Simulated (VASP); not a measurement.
# GaN in VASP: single point with LDA

Aim: the single point of GaN with LDA.

Program: VASP 6.6.1. These are calculated values, not measurements. Logs are shortened: lines on timing, memory, paths and dates and some standing lists are left out, and cuts for length are marked.

## Step 1: The cell of the first run

The cell holds a slab with vacuum, 2 atoms: a = 3.187 Å, b = 3.187 Å, c = 22.580 Å, α = 90.00°, β = 90.00°, γ = 120.00°.

## Step 2: Single point, LDA

INCAR reads:

```
PREC = Accurate
ENCUT = 520
EDIFF = 1E-6
ISMEAR = 0
SIGMA = 0.04
LREAL = F
LASPH = T
NELM = 120
ALGO = Normal
ISIF = 2
LWAVE = F
LCHARG = T
LDIPOL = T
IDIPOL = 3
DIPOL = 0.5 0.5 0.330
LELF = T
LVHAR = T
LVACPOTAV = T
NBANDS = 16
GGA_COMPAT = F
NELMDL = -8
```

KPOINTS reads:

```
Automatic mesh
0
Gamma
  12 12 1
```

POSCAR reads:

```
GaN
1.0
    3.1865313950      0.0000000000      0.0000000000
   -1.5932656975      2.7596171381      0.0000000000
    0.0000000000      0.0000000000     22.5800000000
Ga N
1 1
Direct
    0.3333333333      0.6666666667      0.3298221800
    0.6666666667      0.3333333333      0.3296406207
```

Potentials or basis: VASP PAW LDA potentials, release 64 (Ga_d, N).

Launch:

```sh
> cat potpaw_LDA.64/Ga_d/POTCAR potpaw_LDA.64/N/POTCAR > POTCAR
> mpirun -np 1 vasp_std > vasp.out
```

OUTCAR:

```text
PREC = Accurate
   ENCUT = 520
   EDIFF = 1E-6
   ISMEAR = 0
   LREAL = F
   LASPH = T
   NELM = 120
   ISIF = 2
   NELMDL = -8

 ion  position               nearest neighbor table
   1  0.333  0.667  0.330-   2 1.84   2 1.84   2 1.84
   2  0.667  0.333  0.330-   1 1.84   1 1.84   1 1.84

  LATTYP: Found a hexagonal cell.
 ALAT       =     3.1865313950
 C/A-ratio  =     7.0860748573

  Lattice vectors:

 A1 = (   3.1865313950,   0.0000000000,   0.0000000000)
 A2 = (  -1.5932656975,   2.7596171381,   0.0000000000)
 A3 = (   0.0000000000,   0.0000000000,  22.5800000000)

Analysis of symmetry for initial positions (statically):
=====================================================================
 Subroutine PRICEL returns:
 Original cell was already a primitive cell.

 Routine SETGRP: Setting up the symmetry group for a
 hexagonal supercell.

 Subroutine GETGRP returns: Found  6 space group operations
 (whereof  6 operations were pure point group operations)
 out of a pool of 24 trial point group operations.

The static configuration has the point symmetry C_3v.

Analysis of symmetry for dynamics (positions and initial velocities):
=====================================================================
 Subroutine PRICEL returns:
 Original cell was already a primitive cell.

 Routine SETGRP: Setting up the symmetry group for a
 hexagonal supercell.

 Subroutine GETGRP returns: Found  6 space group operations
 (whereof  6 operations were pure point group operations)
 out of a pool of 24 trial point group operations.

The dynamic configuration has the point symmetry C_3v.

 Subroutine INISYM returns: Found  6 space group operations
 (whereof  6 operations are pure point group operations),
 and found     1 'primitive' translations

----------------------------------------------------------------------------------------

                                     Primitive cell

  volume of cell :     198.5596

  direct lattice vectors                    reciprocal lattice vectors
     3.186531395  0.000000000  0.000000000     0.313820853  0.181184554  0.000000000
    -1.593265697  2.759617138  0.000000000     0.000000000  0.362369108  0.000000000
     0.000000000  0.000000000 22.580000000     0.000000000  0.000000000  0.044286980

  length of vectors
     3.186531395  3.186531395 22.580000000     0.362369108  0.362369108  0.044286980

  position of ions in fractional coordinates (direct lattice)
     0.333333333  0.666666667  0.329822180
     0.666666667  0.333333333  0.329640621

  ion indices of the primitive-cell ions
   primitive index   ion index
                 1           1
                 2           2

----------------------------------------------------------------------------------------

 KPOINTS: Automatic mesh

Automatic generation of k-mesh.
 Grid dimensions read from file:
 generate k-points for:   12   12    1

 Generating k-lattice:

  Cartesian coordinates                     Fractional coordinates (reciprocal lattice)
     0.026151738  0.015098713  0.000000000     0.083333333  0.000000000  0.000000000
     0.000000000  0.030197426  0.000000000     0.000000000  0.083333333  0.000000000
     0.000000000  0.000000000  0.044286980     0.000000000  0.000000000  1.000000000

  Length of vectors
     0.030197426  0.030197426  0.044286980

  Shift w.r.t. Gamma in fractional coordinates (k-lattice)
     0.000000000  0.000000000  0.000000000

 Subroutine IBZKPT returns following result:
 ===========================================

 Found     19 irreducible k-points:

 Following reciprocal coordinates:
            Coordinates               Weight
  0.000000  0.000000  0.000000      1.000000
  0.083333 -0.000000  0.000000      6.000000
  0.166667 -0.000000  0.000000      6.000000
  0.250000 -0.000000  0.000000      6.000000
  0.333333 -0.000000  0.000000      6.000000
  0.416667 -0.000000  0.000000      6.000000
[... 11 lines left out ...]
  0.333333  0.250000  0.000000     12.000000
  0.333333  0.333333  0.000000      2.000000
   k-points           NKPTS =     19   k-points in BZ     NKDIM =     19   number of bands    NBANDS=     16
   number of dos      NEDOS =    301   number of ions     NIONS =      2
   total plane-waves  NPLWV =  96768
   dimension x,y,z NGX =    24 NGY =   24 NGZ =  168
   dimension x,y,z NGXF=    48 NGYF=   48 NGZF=  336
   ions per type =               1   1
   NGX,Y,Z   is equivalent  to a cutoff of  12.52, 12.52, 12.37 a.u.
   NGXF,Y,Z  is equivalent  to a cutoff of  25.04, 25.04, 24.74 a.u.
 SYSTEM =  unknown system
   PREC   = accura    normal or accurate (medium, high low for compatibility)
   ISTART =      0    job   : 0-new  1-cont  2-samecut
   ICHARG =      2    charge: 1-file 2-atom 10-const
   ISPIN  =      1    spin polarized calculation?
   LNONCOLLINEAR =      F non collinear calculations
   LSORBIT =      F    spin-orbit coupling
   LASPH  =      T    aspherical Exc in radial PAW
   ENCUT  =  520.0 eV  38.22 Ry    6.18 a.u.   5.92  5.92 41.98*2*pi/ulx,y,z
   NELM   =    120;   NELMIN=  2; NELMDL= -8     # of ELM steps
   EDIFF  = 0.1E-05   stopping-criterion for ELM
   LREAL  =      F    real-space projection
   EDIFFG = 0.1E-04   stopping-criterion for IOM
   NSW    =      0    number of steps for IOM
   IBRION =     -1    ionic relax: 0-MD 1-quasi-New 2-CG
   NFREE  =      0    steps in history (QN), initial steepest desc. (CG)
   ISIF   =      2    stress and relaxation
   ISYM   =      2    0-nonsym 1-usesym 2-fastsym
   POTIM  = 0.5000    time-step for ionic-motion
   TEBEG  =    0.0;   TEEND  =   0.0 temperature during run
   PSTRESS=    0.0 pullay stress
   NELECT =      18.0000    total number of electrons
   NUPDOWN=      -1.0000    fix difference up-down
   EMIN   =  10.00;   EMAX   =-10.00  energy-range for DOS
   EFERMI =   0.00;   METHOD = LEGACY
   ISMEAR =     0;   SIGMA  =   0.04  broadening in eV -4-tet -1-fermi 0-gaus
   EFERMI_NEDOS =   21; number of points for ismear=-14 and -15
   IALGO  =     38    algorithm
   IMIX   =      4    mixing-type and parameters
     AMIX     =   0.40;   BMIX     =  1.00
     AMIX_MAG =   1.60;   BMIX_MAG =  1.00
  volume/ion in A,a.u.               =      99.28       669.97
  Fermi-wavevector in a.u.,A,eV,Ry     =   0.735420  1.389742  7.358607  0.540842
  Thomas-Fermi vector in A             =   1.828612
   LORBIT       =      0    0 simple, 1 ext, 2 COOP (PROOUT), +10 PAW based schemes
   GGA     = CA    functional components
   LHFCALC =     F    Hartree Fock is set to
   AEXX    =    0.0000 exact exchange contribution
   IVDW    =     0    specifies the selected vdW correction
   LEPSILON=     F    determine dielectric tensor
   LRPA    =     F    only Hartree local field effects (RPA)
 non-spin polarized calculation
 Gauss-broadening in eV      SIGMA  =   0.04
  energy-cutoff  :      520.00
  volume of cell :      198.56
 maximum number of plane-waves:      5385
 NGX is ok and might be reduce to    24
   NGX = 11   NGY = 11   NGZ = 83

 number of electron      17.9999999 magnetization

 dipolmoment           0.000000      0.000000     -0.001209 electrons x Angstroem

 Free energy of the ion-electron system (eV)
  ---------------------------------------------------
  ext. energy  EPLUGINS =         0.00000000
  ---------------------------------------------------
  free energy    TOTEN  =       -12.93594852 eV

  energy without entropy =      -12.93594852  energy(sigma->0) =      -12.93594852

 E-fermi :  -4.2293     XC(G=0):  -2.0212

 val. band max:       -4.4520987056   @ k =   0.3333   0.3333   0.0000
 cond. band min:      -2.1630322004   @ k =   0.0000   0.0000   0.0000
 fundamental gap:      2.2890665053
 Fermi energy:        -4.2292957592

 k-point     1 :       0.0000    0.0000    0.0000
  band No.  band energies     occupation
      1     -19.7469      2.00000
      2     -17.9396      2.00000
      3     -17.9396      2.00000
      4     -17.6519      2.00000
      5     -17.6519      2.00000
      6     -16.9063      2.00000
[... 8 lines left out ...]
     15       2.6785      0.00000
     16       2.9952      0.00000

 k-point     2 :       0.0833   -0.0000    0.0000
  band No.  band energies     occupation
      1     -19.6925      2.00000
      2     -17.9418      2.00000
      3     -17.9189      2.00000
      4     -17.6610      2.00000
      5     -17.6532      2.00000
      6     -16.8680      2.00000
[... 8 lines left out ...]
     15       2.8323      0.00000
     16       3.0734      0.00000

 k-point     3 :       0.1667   -0.0000    0.0000
  band No.  band energies     occupation
      1     -19.5488      2.00000
      2     -17.9408      2.00000
      3     -17.8614      2.00000
      4     -17.6857      2.00000
      5     -17.6568      2.00000
      6     -16.7459      2.00000
[... 8 lines left out ...]
     15       3.2651      0.00000
     16       3.3010      0.00000

 k-point     4 :       0.2500   -0.0000    0.0000
  band No.  band energies     occupation
      1     -19.3712      2.00000
      2     -17.9211      2.00000
      3     -17.7807      2.00000
      4     -17.7186      2.00000
      5     -17.6618      2.00000
      6     -16.5206      2.00000
[... 8 lines left out ...]
     15       3.7078      0.00000
     16       3.7991      0.00000
[... 229 lines left out ...]
 k-point    17 :       0.2500    0.2500    0.0000
  band No.  band energies     occupation
      1     -19.0820      2.00000
      2     -17.8923      2.00000
      3     -17.7617      2.00000
      4     -17.6919      2.00000
      5     -17.6313      2.00000
      6     -15.6272      2.00000
[... 8 lines left out ...]
     15       5.3671      0.00000
     16       5.4204      0.00000

 k-point    18 :       0.3333    0.2500    0.0000
  band No.  band energies     occupation
      1     -19.0386      2.00000
      2     -17.8791      2.00000
      3     -17.7656      2.00000
      4     -17.7010      2.00000
      5     -17.6199      2.00000
      6     -15.3494      2.00000
[... 8 lines left out ...]
     15       6.3186      0.00000
     16       6.4175      0.00000

 k-point    19 :       0.3333    0.3333    0.0000
  band No.  band energies     occupation
      1     -19.0190      2.00000
      2     -17.8810      2.00000
      3     -17.7628      2.00000
      4     -17.7085      2.00000
      5     -17.6202      2.00000
      6     -15.2353      2.00000
[... 8 lines left out ...]
     15       7.0262      0.00000
     16       7.4820      0.00000

------------------------ aborting loop because EDIFF is reached ----------------------------------------

  FORCE on cell =-STRESS in cart. coord.  units (eV):
  Direction    XX          YY          ZZ          XY          YZ          ZX
  --------------------------------------------------------------------------------------
  -------------------------------------------------------------------------------------
  Total       -0.9642871     -0.9642871     -0.0128276     -0.0000000      0.0000000      0.0000000
  in kB       -7.7808307     -7.7808307     -0.1035056     -0.0000000      0.0000000      0.0000000
  external PRESSURE =      -5.2217223 kB  Pullay stress =       0.0000000 kB

 VOLUME and BASIS-vectors are now :
 -----------------------------------------------------------------------------
  energy-cutoff  :      520.00
  volume of cell :      198.56
      direct lattice vectors                 reciprocal lattice vectors
     3.186531395  0.000000000  0.000000000     0.313820853  0.181184554  0.000000000
    -1.593265697  2.759617138  0.000000000     0.000000000  0.362369108  0.000000000
     0.000000000  0.000000000 22.580000000     0.000000000  0.000000000  0.044286980

 POSITION                                       TOTAL-FORCE (eV/Angst)
 -----------------------------------------------------------------------------------
     -0.00000      1.83974      7.44738        -0.000000      0.000000     -0.017594
      1.59327      0.91987      7.44329         0.000000     -0.000000      0.017594
 -----------------------------------------------------------------------------------
    total drift:                                0.000006     -0.000004      0.000864

  FREE ENERGIE OF THE ION-ELECTRON SYSTEM (eV)
  ---------------------------------------------------
  free  energy   TOTEN  =       -12.9359485191 eV

  energy  without entropy=      -12.9359485191  energy(sigma->0) =      -12.93594852

 vacuum level on the upper side and lower side of the slab         1.180         1.205
```

It took 2.6 min on 1 thread of Intel Xeon 8259CL, shared host; peak memory 0.26 GiB.

Results:

```
Free energy            : -12.9359 eV
Largest force          : 0.018 eV/Å
Band gap on the k mesh : 2.29 eV (least direct gap 2.58 eV)
```

Forces in eV/Å, atoms in the order of the input:
```
Ga   0.000  0.000 -0.018
N    0.000  0.000  0.018
```

Levels at points of the mesh, in eV from the valence-band top:
```tsv
k point	band 6	band 7	band 8	band 9	band 10	band 11	band 12	band 13
(0.00, 0.00, 0.00)	-12.45	-2.70	-0.29	-0.29	2.29	5.02	5.46	5.90
(0.50, 0.00, 0.00)	-11.18	-6.23	-2.14	-0.36	4.68	5.28	8.30	9.45
```
